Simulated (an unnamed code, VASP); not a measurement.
Ag in VASP and in the unnamed code

Contents of INCAR:

```
PREC = Accurate
ENCUT = 600
EDIFF = 1E-6
ISMEAR = 0
SIGMA = 0.1
LREAL = F
LASPH = T
NELM = 100
ALGO = Fast
ISIF = 3
LWAVE = F
LCHARG = F
GGA = PE
IBRION = 2
NSW = 80
EDIFFG = -0.015
```

KPOINTS

```
Automatic mesh
0
Gamma
  14 14 14
```

Contents of POSCAR:

```
Ag
1.0
    3.3034710366      0.0000000000      0.0000000000
    0.0000000000      3.3034710366      0.0000000000
   -1.6517355183     -1.6517355183      4.9552065549
Ag
3
Direct
    0.0000000000      0.0000000000      0.0000000000
    0.3333333333      0.3333333333      0.6666666667
    0.6666666667      0.6666666667      0.3333333333
```

Input for the unnamed code:

```yaml
crystal:
  lattice:
    - [3.3034710366, 0.0, 0.0]
    - [0.0, 3.3034710366, 0.0]
    - [-1.6517355183, -1.6517355183, 4.9552065549]
  atoms:
    - { symbol: Ag, position: [0.0, 0.0, 0.0] }
    - { symbol: Ag, position: [0.3333333333, 0.3333333333, 0.6666666667] }
    - { symbol: Ag, position: [0.6666666667, 0.6666666667, 0.3333333333] }
basis:
  ecutwfc: 420
kpoints:
  mp_grid: { grid: [14, 14, 14] }
hamiltonian:
  xc: pbe
scf:
  occupations: { method: gaussian, width: 0.1 }
output:
  forces: true
  stress: true
  eigenvalues: true
relax:
  adjacent_minimum: "off"
  f_tol: 0.015
  max_steps: 60
  cell: { stress_tol: 0.15 }
```

Alike in both runs: task relaxation of cell and atoms; functional PBE; k mesh 14 × 14 × 14; occupations gaussian, width 0.1 eV; no spin polarisation.

|  | VASP | unnamed code |
| --- | --- | --- |
| version | VASP 6.6.1 | unnamed code |
| potentials or method | VASP PAW PBE potentials, release 64 (Ag) | scalar-relativistic, plane waves, PAW |
| plane-wave cutoff (eV) | 600 | 420 |
| valence electrons in the cell | 33 | 57 |

```csv
,VASP,unnamed code,unnamed code less VASP
"gap on the k mesh at the Fermi level, each at its own relaxed structure (eV)",none,none,-
relaxed volume (Å³/atom),17.97,17.99,+0.021
relaxed length of the cell vector where the two differ most in proportion (Å),5.470,5.258,-0.2119
```

A gap of «none» marks a metal or a gap that the smearing closes. VASP's potentials hold 33 valence electrons a cell and the unnamed code's 57, so a difference there can come from the potentials and not from the codes.

How long it took:

- unnamed code: 152 s of wall time on 1 thread of an Arm Neoverse V2, started by `dft run input.yaml --threads 1 --pin off --max-ram 2560MiB --backend cpu --events-out ev --progress --plain --runs-dir out`.

Each time is that of a single run on a shared host, so it is rough. The unnamed code's time covers its whole relaxation, of 8 steps. The unnamed code was a development build.
